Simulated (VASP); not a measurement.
A run of VASP 6.6.1:

The input INCAR:

```
  PREC = Accurate
  ENCUT = 600
  EDIFF = 1E-6
  ISMEAR = 0
  SIGMA = 0.1
  LREAL = F
  LASPH = T
  NELM = 80
  ALGO = Fast
  ISIF = 3
  LWAVE = F
  LCHARG = F
  IBRION = 2
  NSW = 70
  EDIFFG = -0.005
```

Contents of KPOINTS:

```
regular mesh
0
Gamma
  15 15 15
```

Contents of POSCAR:

```
As
1.0
    1.8914380032      1.0920222403      3.3713915085
   -1.8914380032      1.0920222403      3.3713915085
    0.0000000000     -2.1840444806      3.3713915084
As
2
Direct
    0.7697136435      0.7697136435      0.7697136435
    0.2302863565      0.2302863565      0.2302863565
```

Potentials or basis: VASP PAW LDA potentials, release 64 (As).

Launch:

```sh
$ cat potpaw_LDA.64/As/POTCAR > POTCAR
$ mpirun -np 1 vasp_std > vasp.out
```

Hardware: 1 thread of Oxide Virtual Turin-like Processor (shared host).

Estimate the wall time of this run.

It took 4.7 min on 1 thread of Oxide Virtual Turin-like Processor, on a shared host, peak memory 0.25 GiB. Counts: scf iterations 39, k points 344, ion steps 7.
